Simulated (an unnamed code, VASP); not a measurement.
## HfCl5 in VASP and in the unnamed code

```
Hf Cl
1.0
     2.82644    1.63185    6.66614
    -2.82644    1.63185    6.66614
     0.00000   -3.26370    6.66614
Hf Cl
1 5
Direct
  0.50000 0.50000 0.50000
  0.00000 0.00000 0.50000
  0.50000 0.00000 0.00000
  0.00000 0.50000 0.00000
  0.38344 0.38344 0.38344
  0.61656 0.61656 0.61656
```

Alike in both runs: functional PBE; k mesh 6 × 6 × 6; occupations gaussian, width 0.1 eV; no spin polarisation.

The unnamed code relaxed the structure, and its values are those at the end. VASP's run is a single point on that final structure, the one shown.

|  | VASP | unnamed code |
| --- | --- | --- |
| version | VASP 6.6.1 | unnamed code |
| potentials or method | VASP PAW PBE potentials, release 64 (Hf_pv, Cl) | scalar-relativistic, plane waves, PAW |
| plane-wave cutoff (eV) | 520 | 420 |
| valence electrons in the cell | 45 | 61 |

VASP gave:

```
gap on the k mesh at the Fermi level (eV) : none
pressure (GPa)                            : -0.2
rms of the force components (eV/Å)        : 0.035
```

What did the unnamed code give for the same quantities?

gap on the k mesh at the Fermi level (eV): none; pressure (GPa): 0.1; rms of the force components (eV/Å): 0.005.

A gap of «none» marks a metal or a gap that the smearing closes. VASP's potentials hold 45 valence electrons a cell and the unnamed code's 61, so a difference there can come from the potentials and not from the codes.

Neither program's run includes spin-orbit coupling.

Time and hardware:

|  | VASP | unnamed code |
| --- | --- | --- |
| wall time | not given | 59 s |
| run on | 1 core | 1 thread |
| processor | AMD EPYC 7R43 (Zen 3) | AMD EPYC (Zen 3) |
| launch command | `mpirun -np 1 vasp_std > vasp.out` | `dft run input.yaml --threads 1 --pin off --max-ram 2560MiB --backend cpu --events-out ev --progress --plain --runs-dir out` |

Each run was timed once on a shared host, so it is rough. The unnamed code's time covers its whole relaxation, of 2 steps. The unnamed code was a development build.
